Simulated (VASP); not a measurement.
Set up this calculation in VASP 6.6.1, as the native input.

```yaml
Task: single point
Functional: PBEsol
Potentials_or_basis: VASP PAW PBE potentials, release 64 (Cs_sv, Cl)
Cutoff: 500 eV
k_mesh: 6 × 6 × 6
Occupations: gaussian, width 0.05 eV
Spin: no spin polarisation
Dipole_correction: no
Further_INCAR_settings: ALGO = Normal; EDIFF = 1e-06; NBANDS = 15
```

The structure of CsCl lies in POSCAR:

```
CsCl
1.0
    0.0000000000      3.6504000000      3.5100000000
    3.6504000000      0.0000000000      3.5100000000
    3.6504000000      3.6504000000      0.0000000000
Cs Cl
1 1
Direct
    0.0000000000      0.0000000000      0.0000000000
    0.5000000000      0.5000000000      0.5000000000
```

This cell differs from its parent crystal: strain +0.040 along x and y, +0.000 along z.

The input as run:

INCAR

```
SYSTEM = CsCl
ALGO     = Normal         ! electronic algorithm
EDIFF    = 1E-6           ! SCF threshold, eV
ENCUT    = 500            ! plane-wave cutoff, eV
GGA      = PS             ! functional
GGA_COMPAT= .FALSE.      
ISIF     = 2              ! what is computed and relaxed
ISMEAR   = 0              ! smearing method
LASPH    = .TRUE.         ! aspherical terms in the spheres
LCHARG   = .FALSE.        ! write CHGCAR
LREAL    = .FALSE.        ! projectors in reciprocal space
LWAVE    = .FALSE.        ! write WAVECAR
NBANDS   = 15             ! bands
NELM     = 120            ! most SCF steps
PREC     = Accurate       ! precision mode
SIGMA    = 0.05           ! smearing width, eV
```

KPOINTS

```
k-points
0
G
  6 6 6
  0 0 0
```

Potentials or basis: VASP PAW PBE potentials, release 64 (Cs_sv, Cl).

Command:

```sh
$ cat potpaw_PBE.64/Cs_sv/POTCAR potpaw_PBE.64/Cl/POTCAR > POTCAR
$ mpirun -np 1 vasp_std > vasp.out
```

Results of the run:

```json
{"Pressure": "-1.3 GPa", "Band gap on the k mesh": "4.53 eV"}
```

Caveat: the cell differs from its parent crystal (strain +0.040 along x and y, +0.000 along z); the PAW data sets were made with another functional, which shifts forces and pressure a little; spin-orbit coupling is left out, which moves the levels of the heavy elements.

It took 33 s on 1 thread of Intel(R) Xeon(R) 6975P-C (Granite Rapids), on a shared host, peak memory 0.24 GiB.
